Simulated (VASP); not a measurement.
# Si (Fd-3m) in VASP: single point with PBE

Aim: the single point of Si with PBE.

Program: VASP 6.6.1. These are calculated values, not measurements. Logs are shortened: lines on timing, memory, paths and dates and some standing lists are left out, and cuts for length are marked.

### 1 The cell of the first run

It takes space group Fd-3m (No. 227, cubic). The conventional cell has a = 5.427 Å, b = 5.427 Å, c = 5.427 Å, α = 90.00°, β = 90.00°, γ = 90.00°. Si (site symmetry -43m) has 4 Si at 2.35 Å within 3.1 Å.

### 2 Single point, PBE

INCAR reads:

```
SYSTEM = Si
PREC = Accurate ; ENCUT = 500
EDIFF = 1E-6 ; ISMEAR = 0
SIGMA = 0.02 ; LREAL = .FALSE.
LASPH = .TRUE. ; NELM = 120
ALGO = Normal ; ISIF = 2
LWAVE = .FALSE. ; LCHARG = .TRUE.
GGA = PE ; LELF = .TRUE.
LVHAR = .TRUE. ; NBANDS = 11
GGA_COMPAT = .FALSE.
```

KPOINTS reads:

```
regular mesh
0
G
  12 12 12
  0 0 0
```

POSCAR reads:

```
Si
1.0
    0.0000000000      2.7135600000      2.7135600000
    2.7135600000      0.0000000000      2.7135600000
    2.7135600000      2.7135600000      0.0000000000
Si
2
Direct
    0.7500000000      0.7500000000      0.7500000000
    0.5000000000      0.5000000000      0.5000000000
```

Potentials or basis: VASP PAW PBE potentials, release 64 (Si).

Launch:

```bash
$ cat potpaw_PBE.64/Si/POTCAR > POTCAR
$ mpirun -np 1 vasp_std > vasp.out
```

OUTCAR:

```text
SYSTEM = Si
   PREC = Accurate
   ENCUT = 500
   EDIFF = 1E-6
   ISMEAR = 0
   LREAL = .FALSE.
   LASPH = .TRUE.
   NELM = 120
   ISIF = 2
   GGA = PE

 ion  position               nearest neighbor table
   1  0.750  0.750  0.750-   2 2.35   2 2.35   2 2.35   2 2.35
   2  0.500  0.500  0.500-   1 2.35   1 2.35   1 2.35   1 2.35

  LATTYP: Found a face centered cubic cell.
 ALAT       =     5.4271200000

  Lattice vectors:

 A1 = (   0.0000000000,   2.7135600000,   2.7135600000)
 A2 = (   2.7135600000,   0.0000000000,   2.7135600000)
 A3 = (   2.7135600000,   2.7135600000,   0.0000000000)

Analysis of symmetry for initial positions (statically):
=====================================================================
 Subroutine PRICEL returns:
 Original cell was already a primitive cell.

 Routine SETGRP: Setting up the symmetry group for a
 face centered cubic supercell.

 Subroutine GETGRP returns: Found 48 space group operations
 (whereof 24 operations were pure point group operations)
 out of a pool of 48 trial point group operations.

The static configuration has the point symmetry T_d .
 The point group associated with its full space group is O_h .

Analysis of symmetry for dynamics (positions and initial velocities):
=====================================================================
 Subroutine PRICEL returns:
 Original cell was already a primitive cell.

 Routine SETGRP: Setting up the symmetry group for a
 face centered cubic supercell.

 Subroutine GETGRP returns: Found 48 space group operations
 (whereof 24 operations were pure point group operations)
 out of a pool of 48 trial point group operations.

The dynamic configuration has the point symmetry T_d .
 The point group associated with its full space group is O_h .

 Subroutine INISYM returns: Found 48 space group operations
 (whereof 24 operations are pure point group operations),
 and found     1 'primitive' translations

----------------------------------------------------------------------------------------

                                     Primitive cell

  volume of cell :      39.9621

  direct lattice vectors                    reciprocal lattice vectors
     0.000000000  2.713560000  2.713560000    -0.184259792  0.184259792  0.184259792
     2.713560000  0.000000000  2.713560000     0.184259792 -0.184259792  0.184259792
     2.713560000  2.713560000  0.000000000     0.184259792  0.184259792 -0.184259792

  length of vectors
     3.837553354  3.837553354  3.837553354     0.319147321  0.319147321  0.319147321

  position of ions in fractional coordinates (direct lattice)
     0.750000000  0.750000000  0.750000000
     0.500000000  0.500000000  0.500000000

  ion indices of the primitive-cell ions
   primitive index   ion index
                 1           1
                 2           2

----------------------------------------------------------------------------------------

 KPOINTS: regular mesh

Automatic generation of k-mesh.
 Grid dimensions read from file:
 generate k-points for:   12   12   12

 Generating k-lattice:

  Cartesian coordinates                     Fractional coordinates (reciprocal lattice)
    -0.015354983  0.015354983  0.015354983     0.083333333  0.000000000  0.000000000
     0.015354983 -0.015354983  0.015354983     0.000000000  0.083333333  0.000000000
     0.015354983  0.015354983 -0.015354983     0.000000000  0.000000000  0.083333333

  Length of vectors
     0.026595610  0.026595610  0.026595610

  Shift w.r.t. Gamma in fractional coordinates (k-lattice)
     0.000000000  0.000000000  0.000000000

 Subroutine IBZKPT returns following result:
 ===========================================

 Found     72 irreducible k-points:

 Following reciprocal coordinates:
            Coordinates               Weight
  0.000000  0.000000  0.000000      1.000000
  0.083333  0.000000  0.000000      8.000000
  0.166667  0.000000  0.000000      8.000000
  0.250000  0.000000  0.000000      8.000000
  0.333333  0.000000  0.000000      8.000000
  0.416667  0.000000  0.000000      8.000000
[... 16 lines left out ...]
  0.500000  0.166667  0.000000     24.000000
 -0.416667  0.166667  0.000000     24.000000
 [... further k-points ...]
   k-points           NKPTS =     72   k-points in BZ     NKDIM =     72   number of bands    NBANDS=     11
   number of dos      NEDOS =    301   number of ions     NIONS =      2
   total plane-waves  NPLWV =  21952
   dimension x,y,z NGX =    28 NGY =   28 NGZ =   28
   dimension x,y,z NGXF=    56 NGYF=   56 NGZF=   56
   ions per type =               2
   NGX,Y,Z   is equivalent  to a cutoff of  12.13, 12.13, 12.13 a.u.
   NGXF,Y,Z  is equivalent  to a cutoff of  24.26, 24.26, 24.26 a.u.
 SYSTEM =  Si
   PREC   = accura    normal or accurate (medium, high low for compatibility)
   ISTART =      0    job   : 0-new  1-cont  2-samecut
   ICHARG =      2    charge: 1-file 2-atom 10-const
   ISPIN  =      1    spin polarized calculation?
   LNONCOLLINEAR =      F non collinear calculations
   LSORBIT =      F    spin-orbit coupling
   LASPH  =      T    aspherical Exc in radial PAW
   ENCUT  =  500.0 eV  36.75 Ry    6.06 a.u.   7.00  7.00  7.00*2*pi/ulx,y,z
   NELM   =    120;   NELMIN=  2; NELMDL= -5     # of ELM steps
   EDIFF  = 0.1E-05   stopping-criterion for ELM
   LREAL  =      F    real-space projection
   EDIFFG = 0.1E-04   stopping-criterion for IOM
   NSW    =      0    number of steps for IOM
   IBRION =     -1    ionic relax: 0-MD 1-quasi-New 2-CG
   NFREE  =      0    steps in history (QN), initial steepest desc. (CG)
   ISIF   =      2    stress and relaxation
   ISYM   =      2    0-nonsym 1-usesym 2-fastsym
   POTIM  = 0.5000    time-step for ionic-motion
   TEBEG  =    0.0;   TEEND  =   0.0 temperature during run
   PSTRESS=    0.0 pullay stress
   NELECT =       8.0000    total number of electrons
   NUPDOWN=      -1.0000    fix difference up-down
   EMIN   =  10.00;   EMAX   =-10.00  energy-range for DOS
   EFERMI =   0.00;   METHOD = LEGACY
   ISMEAR =     0;   SIGMA  =   0.02  broadening in eV -4-tet -1-fermi 0-gaus
   EFERMI_NEDOS =   21; number of points for ismear=-14 and -15
   IALGO  =     38    algorithm
   IMIX   =      4    mixing-type and parameters
     AMIX     =   0.40;   BMIX     =  1.00
     AMIX_MAG =   1.60;   BMIX_MAG =  1.00
  volume/ion in A,a.u.               =      19.98       134.84
  Fermi-wavevector in a.u.,A,eV,Ry     =   0.957684  1.809760 12.478691  0.917158
  Thomas-Fermi vector in A             =   2.086724
   LORBIT       =      0    0 simple, 1 ext, 2 COOP (PROOUT), +10 PAW based schemes
   GGA     = PE    functional components
   LHFCALC =     F    Hartree Fock is set to
   AEXX    =    0.0000 exact exchange contribution
   IVDW    =     0    specifies the selected vdW correction
   LEPSILON=     F    determine dielectric tensor
   LRPA    =     F    only Hartree local field effects (RPA)
 non-spin polarized calculation
 Gauss-broadening in eV      SIGMA  =   0.02
  energy-cutoff  :      500.00
  volume of cell :       39.96
 maximum number of plane-waves:      1036
   NGX = 13   NGY = 13   NGZ = 13

 number of electron       8.0000001 magnetization

 Free energy of the ion-electron system (eV)
  ---------------------------------------------------
  ext. energy  EPLUGINS =         0.00000000
  ---------------------------------------------------
  free energy    TOTEN  =       -10.84369269 eV

  energy without entropy =      -10.84369269  energy(sigma->0) =      -10.84369269

 E-fermi :   5.9953     XC(G=0):  -9.4171

 val. band max:        5.8455301814   @ k =   0.0000   0.0000   0.0000
 cond. band min:       6.4149502710   @ k =   0.4167   0.4167   0.0000
 fundamental gap:      0.5694200896
 Fermi energy:         5.9953487262

 k-point     1 :       0.0000    0.0000    0.0000
  band No.  band energies     occupation
      1      -6.1254      2.00000
      2       5.8455      2.00000
      3       5.8455      2.00000
      4       5.8455      2.00000
      5       8.4123      0.00000
      6       8.4123      0.00000
      7       8.4123      0.00000
      8       9.2422      0.00000
      9      13.5668      0.00000
     10      13.5668      0.00000
     11      13.8130      0.00000

 k-point     2 :       0.0833    0.0000    0.0000
  band No.  band energies     occupation
      1      -6.0342      2.00000
      2       4.9881      2.00000
      3       5.7018      2.00000
      4       5.7018      2.00000
      5       8.4605      0.00000
      6       8.6239      0.00000
      7       8.6239      0.00000
      8       9.8999      0.00000
      9      13.2976      0.00000
     10      13.2976      0.00000
     11      14.1987      0.00000

 k-point     3 :       0.1667    0.0000    0.0000
  band No.  band energies     occupation
      1      -5.7636      2.00000
      2       3.4656      2.00000
      3       5.3952      2.00000
      4       5.3952      2.00000
      5       8.2063      0.00000
      6       9.0602      0.00000
      7       9.0602      0.00000
      8      11.3215      0.00000
      9      12.9312      0.00000
     10      12.9312      0.00000
     11      14.9439      0.00000
[... 267 lines left out ...]
 k-point    23 :       0.5000    0.1667    0.0000
  band No.  band energies     occupation
      1      -3.6297      2.00000
      2      -0.7635      2.00000
      3       3.0678      2.00000
      4       4.0686      2.00000
      5       7.8892      0.00000
      6       9.9681      0.00000
      7      10.4697      0.00000
      8      12.2735      0.00000
      9      15.2794      0.00000
     10      16.3275      0.00000
     11      17.6451      0.00000

 k-point    24 :      -0.4167    0.1667    0.0000
  band No.  band energies     occupation
      1      -3.5149      2.00000
      2      -0.9238      2.00000
      3       2.8533      2.00000
      4       4.2529      2.00000
      5       8.0352      0.00000
      6       9.9196      0.00000
      7      10.2432      0.00000
      8      13.8325      0.00000
      9      14.4140      0.00000
     10      14.6351      0.00000
     11      17.0249      0.00000

 [... further k-points ...]

------------------------ aborting loop because EDIFF is reached ----------------------------------------

  FORCE on cell =-STRESS in cart. coord.  units (eV):
  Direction    XX          YY          ZZ          XY          YZ          ZX
  --------------------------------------------------------------------------------------
  -------------------------------------------------------------------------------------
  Total        0.5330627      0.5330627      0.5330627      0.0000000      0.0000000      0.0000000
  in kB       21.3717768     21.3717768     21.3717768      0.0000000      0.0000000      0.0000000
  external PRESSURE =      21.3717768 kB  Pullay stress =       0.0000000 kB

 VOLUME and BASIS-vectors are now :
 -----------------------------------------------------------------------------
  energy-cutoff  :      500.00
  volume of cell :       39.96
      direct lattice vectors                 reciprocal lattice vectors
     0.000000000  2.713560000  2.713560000    -0.184259792  0.184259792  0.184259792
     2.713560000  0.000000000  2.713560000     0.184259792 -0.184259792  0.184259792
     2.713560000  2.713560000  0.000000000     0.184259792  0.184259792 -0.184259792

 POSITION                                       TOTAL-FORCE (eV/Angst)
 -----------------------------------------------------------------------------------
      4.07034      4.07034      4.07034         0.000000      0.000000      0.000000
      2.71356      2.71356      2.71356        -0.000000     -0.000000     -0.000000
 -----------------------------------------------------------------------------------
    total drift:                                0.000000      0.000000     -0.000000

  FREE ENERGIE OF THE ION-ELECTRON SYSTEM (eV)
  ---------------------------------------------------
  free  energy   TOTEN  =       -10.8436926852 eV

  energy  without entropy=      -10.8436926852  energy(sigma->0) =      -10.84369269
```

Wall time 20 s (1 thread of Intel Xeon (Emerald Rapids), shared host); peak memory 0.16 GiB.

What came out:

```yaml
Free_energy: -10.8437 eV
Pressure: 2.1 GPa
Band_gap_on_the_k_mesh: 0.57 eV (least direct gap 2.57 eV)
```

Levels at points of the mesh, in eV from the valence-band top:
| k point | band 2 | band 3 | band 4 | band 5 | band 6 | band 7 |
| --- | --- | --- | --- | --- | --- | --- |
| (0.00, 0.00, 0.00) | 0.00 | 0.00 | 0.00 | 2.57 | 2.57 | 2.57 |
| (0.50, 0.00, 0.00) | -6.97 | -1.20 | -1.20 | 1.55 | 3.34 | 3.34 |
| (0.50, 0.50, 0.00) | -7.82 | -2.85 | -2.85 | 0.71 | 0.71 | 10.13 |
